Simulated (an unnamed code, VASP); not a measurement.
**One calculation of MgS, two programs**

```
CELL_PARAMETERS angstrom
0.00000 2.53661 2.53661
2.53661 0.00000 2.53661
2.53661 2.53661 0.00000
ATOMIC_POSITIONS crystal
Mg 0.00000 0.00000 0.00000
S 0.50000 0.50000 0.50000
```

Change from the starting cell: strain -0.025 along x and y, -0.025 along z, atoms carried along.

Alike in both runs: task single point; functional PBE; k mesh 8 × 8 × 8; occupations gaussian, width 0.05 eV; no spin polarisation.

|  | VASP | unnamed code |
| --- | --- | --- |
| version | VASP 6.6.1 | unnamed code |
| potentials or method | VASP PAW PBE potentials, release 64 (Mg, S) | scalar-relativistic, plane waves, PAW |
| plane-wave cutoff (eV) | 600 | 420 |
| valence electrons in the cell | 8 | 16 |

|  | VASP | unnamed code | unnamed code less VASP |
| --- | --- | --- | --- |
| gap on the k mesh at the Fermi level (eV) | 2.94 | 2.95 | +0.010 |
| least direct gap on the mesh (eV) | 4.34 | 4.35 | +0.009 |
| pressure (GPa) | 7.8 | 8.1 | +0.30 |

VASP's potentials hold 8 valence electrons a cell and the unnamed code's 16, so a difference there can come from the potentials and not from the codes.

How long it took:

|  | VASP | unnamed code |
| --- | --- | --- |
| wall time | not given | 0.83 s |
| run on | 1 core | 1 thread |
| processor | Intel Xeon 8259CL | virtual AMD Turin (Zen 5) |
| launch command | `mpirun -np 1 vasp_std > vasp.out` | `dft run input.yaml --threads 1 --pin off --max-ram 2560MiB --backend cpu --events-out ev --progress --plain --runs-dir out` |

Each run was timed once on a shared host, so it is rough. A time includes anything else that the run computed. The unnamed code was a development build.
